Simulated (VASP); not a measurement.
ZnS, 4 atoms in the cell. Symmetry: P6_3mc, No. 186, hexagonal system. Conventional cell: a = 3.685 Å, b = 3.685 Å, c = 6.065 Å, α = 90.00°, β = 90.00°, γ = 120.00°. Within 3.0 Å of Zn (site symmetry 3m) lie 4 S at 2.26 Å. Within 3.0 Å of S (site symmetry 3m) lie 4 Zn at 2.26 Å. 

| Quantity | Value |
| --- | --- |
| Program | VASP 6.6.1 |
| Task | elastic constants |
| Functional | PBEsol |
| Potentials or basis | VASP PAW PBE potentials, release 64 (Zn, S) |
| Cutoff | 600 eV |
| k mesh | 6 × 6 × 4 |
| Occupations | gaussian, width 0.01 eV |
| Spin | no spin polarisation |
| Dipole correction | no |
| Ions in elastic constants | relaxed |
| Further INCAR settings | ALGO = Normal; EDIFF = 1e-08; IBRION = 6; POTIM = 0.015; NSW = 1; ISIF = 3 |

Potentials or basis: VASP PAW PBE potentials, release 64 (Zn, S).

Launch:

```sh
$ cat potpaw_PBE.64/Zn/POTCAR potpaw_PBE.64/S/POTCAR > POTCAR
$ mpirun -np 1 vasp_std > vasp.out
```

Hardware: 1 thread of Intel(R) Xeon(R) 6975P-C (Granite Rapids), on a shared host.

**Question.** How long does it take, and how much memory?

**Answer.** It took 11 min on 1 thread of Intel(R) Xeon(R) 6975P-C (Granite Rapids), with other jobs on the host, peak memory 0.37 GiB. Counts: scf iterations 252, k points 21.
